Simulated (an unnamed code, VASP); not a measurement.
# One calculation of Ge, two programs

```
Ge
1.0
     6.56561    0.00000    0.00000
     0.00000    6.56561    0.00000
     0.00000    0.00000    6.57906
Ge
12
Direct
  0.62781 0.62781 0.62500
  0.37219 0.37219 0.12500
  0.37219 0.62781 0.37500
  0.62781 0.37219 0.87500
  0.15949 0.58169 0.91035
  0.84051 0.41831 0.41035
  0.41831 0.15949 0.66035
  0.58169 0.84051 0.16035
  0.84051 0.58169 0.08965
  0.15949 0.41831 0.58965
  0.58169 0.15949 0.33965
  0.41831 0.84051 0.83965
```

Alike in both runs: task relaxation of cell and atoms; functional PBE; k mesh 4 × 4 × 4; occupations gaussian, width 0.1 eV; no spin polarisation.

|  | VASP | unnamed code |
| --- | --- | --- |
| version | VASP 6.6.1 | unnamed code |
| potentials or method | VASP PAW PBE potentials, release 64 (Ge_d), cutoff 500 eV | scalar-relativistic, plane waves, PAW |
| valence electrons in the cell | 168 | 168 |

```csv
,VASP,unnamed code,unnamed code less VASP
"gap on the k mesh at the Fermi level, each at its own relaxed structure (eV)",none,none,-
relaxed volume (Å³/atom),27.96,28.18,+0.218
relaxed length of the cell vector where the two differ most in proportion (Å),6.957,6.980,+0.0224
```

A gap of «none» marks a metal or a gap that the smearing closes.

Noted on VASP's run: the volume moved by over 15 %.

How long it took:

- unnamed code: 266 s of wall time on 1 thread of an Intel Xeon Platinum 8375C (Ice Lake), started by `dft run input.yaml --threads 1 --pin off --max-ram 2560MiB --backend cpu --events-out ev --progress --plain --runs-dir out`.

Each time is that of a single run on a host shared with other jobs, which can slow it. The unnamed code's time covers its whole relaxation, of 5 steps. The unnamed code was a development build.
